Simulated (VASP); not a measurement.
Here is a VASP 6.6.1 calculation.

Contents of INCAR:

```
SYSTEM = PbSO
PREC = Accurate ; ENCUT = 520
EDIFF = 1E-6 ; ISMEAR = -1
SIGMA = 0.02 ; LREAL = .False.
LASPH = .True. ; NELM = 100
ALGO = Normal ; ISIF = 2
LWAVE = .False. ; LCHARG = .True.
LDIPOL = .True. ; IDIPOL = 3
DIPOL = 0.5 0.5 0.302 ; LELF = .True.
LVHAR = .True. ; LVACPOTAV = .True.
NBANDS = 20
```

File KPOINTS:

```
Automatic mesh
0
Gamma
  12 12 1
  0 0 0
```

POSCAR

```
PbSO
1.0
    3.4797493297      0.0000000000      0.0000000000
   -1.7398746649      3.0135513183      0.0000000000
    0.0000000000      0.0000000000     29.7806836792
Pb O S
1 1 1
Direct
    0.3333333333      0.6666666667      0.3100114817
    0.6666666667      0.3333333333      0.3469553807
    0.6666666667      0.3333333333      0.2496610811
```

Potentials or basis: VASP PAW LDA potentials, release 64 (Pb_d, O, S).

Command:

```bash
$ cat potpaw_LDA.64/Pb_d/POTCAR potpaw_LDA.64/O/POTCAR potpaw_LDA.64/S/POTCAR > POTCAR
$ mpirun -np 1 vasp_std > vasp.out
```

Task: Estimate the largest force.

Result: 0.200 eV/Å.

Task: Estimate the work function of the lower face.

Result: 6.34 eV.

Forces in eV/Å, atoms in the order of the input:
```
Pb   0.000  0.000  0.056
O    0.000  0.000 -0.200
S    0.000  0.000  0.144
```

Timing: the LDA single point behind this (3 atoms in its input) took 3.2 min of wall time on one MPI rank of Intel Xeon Platinum 8259CL (Skylake/Cascade Lake). The host was shared, so the time is rough.
